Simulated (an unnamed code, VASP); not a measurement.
# AsRu: VASP beside the unnamed code

The input INCAR:

```
PREC = Accurate
ENCUT = 500
EDIFF = 1E-6
ISMEAR = -1
SIGMA = 0.1
LREAL = F
LASPH = T
NELM = 120
ALGO = Normal
ISIF = 2
LWAVE = F
LCHARG = T
GGA = CA
LELF = T
LVHAR = T
NBANDS = 48
GGA_COMPAT = F
```

The input KPOINTS:

```
Automatic mesh
0
Gamma
  5 8 5
```

The input POSCAR:

```
AsRu
1.0
    5.8069265677      0.0000000000      0.0000000000
    0.0000000000      3.3867671480      0.0000000000
    0.0000000000      0.0000000000      6.4524990956
As Ru
4 4
Direct
    0.6962201500      0.2500000000      0.0699048100
    0.3037798500      0.7500000000      0.9300951900
    0.1962201500      0.2500000000      0.4300951900
    0.8037798500      0.7500000000      0.5699048100
    0.4945708900      0.2500000000      0.7044635600
    0.5054291100      0.7500000000      0.2955364400
    0.9945708900      0.2500000000      0.7955364400
    0.0054291100      0.7500000000      0.2044635600
```

Input for the unnamed code:

```yaml
crystal:
  lattice:
    - [5.806926567737319, 0.0, 0.0]
    - [0.0, 3.386767147951897, 0.0]
    - [0.0, 0.0, 6.4524990956221755]
  atoms:
    - { symbol: As, position: [0.69622015, 0.25, 0.06990481] }
    - { symbol: As, position: [0.30377985, 0.75, 0.93009519] }
    - { symbol: As, position: [0.19622015, 0.25, 0.43009519] }
    - { symbol: As, position: [0.80377985, 0.75, 0.56990481] }
    - { symbol: Ru, position: [0.49457089, 0.25, 0.70446356] }
    - { symbol: Ru, position: [0.50542911, 0.75, 0.29553644] }
    - { symbol: Ru, position: [0.99457089, 0.25, 0.79553644] }
    - { symbol: Ru, position: [0.00542911, 0.75, 0.20446356] }
basis:
  ecutwfc: 500.0
kpoints:
  mp_grid:
    grid: [5, 8, 5]
hamiltonian:
  xc: lda
  pseudopotentials:
    kind: paw
scf:
  occupations:
    method: fermi_dirac
    width: 0.1
output:
  stress: true
```

Alike in both runs: task single point; functional LDA; k mesh 5 × 8 × 5; occupations fermi-dirac, width 0.1 eV; no spin polarisation.

|  | VASP | unnamed code |
| --- | --- | --- |
| version | VASP 6.6.1 | unnamed code |
| potentials or method | VASP PAW LDA potentials, release 64 (As, Ru_pv), cutoff 500 eV | plane waves, PAW |
| valence electrons in the cell | 76 | 124 |

VASP gave:

* pressure (GPa): -14.0
* traceless stress, the component that is largest in VASP (GPa): 1.61

Problem. What did the unnamed code give for the same quantities?

Solution. Pressure (GPa): -14.6; traceless stress, the component that is largest in VASP (GPa): 1.68.

LDA's correlation is that of Perdew and Zunger in VASP and of Perdew and Wang (1992) in the unnamed code. VASP's potentials hold 76 valence electrons a cell and the unnamed code's 124, so a difference there can come from the potentials and not from the codes.
